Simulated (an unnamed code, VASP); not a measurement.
# Two plane-wave programs on MgF2

```
Mg F
1.0
     0.00000    2.49965    2.49965
     2.49965    0.00000    2.49965
     2.49965    2.49965    0.00000
Mg F
1 2
Direct
  0.00000 0.00000 0.00000
  0.75000 0.75000 0.75000
  0.25000 0.25000 0.25000
```

Alike in both runs: functional PBE; k mesh 8 × 8 × 8; occupations gaussian, width 0.02 eV; no spin polarisation.

The unnamed code relaxed the structure, and its values are those at the end. VASP's run is a single point on that final structure, the one shown.

|  | VASP | unnamed code |
| --- | --- | --- |
| version | VASP 6.6.1 | unnamed code |
| potentials or method | VASP PAW PBE potentials, release 64 (Mg, F), cutoff 600 eV | scalar-relativistic, plane waves, PAW |
| valence electrons in the cell | 16 | 24 |

```tsv
	VASP	unnamed code	unnamed code less VASP
gap on the k mesh at the Fermi level (eV)	6.14	6.18	+0.039
least direct gap on the mesh (eV)	6.78	6.82	+0.037
pressure (GPa)	-1.1	0.0	+1.12
```

With one functional, cell and mesh, what is left measures potentials, basis and numerics. VASP's potentials hold 16 valence electrons a cell and the unnamed code's 24, so a difference there can come from the potentials and not from the codes.

Cost of the runs:

- unnamed code: 3.5 s of wall time on 1 thread of an Intel Xeon 6975P-C (Granite Rapids), started by `dft run input.yaml --threads 1 --pin off --max-ram 2560MiB --backend cpu --events-out ev --progress --plain --runs-dir out`.

Each time is that of a single run on a shared host, so it is rough. The unnamed code's time covers its whole relaxation, of 7 steps. The unnamed code was a development build. These times show the scale of the cost.
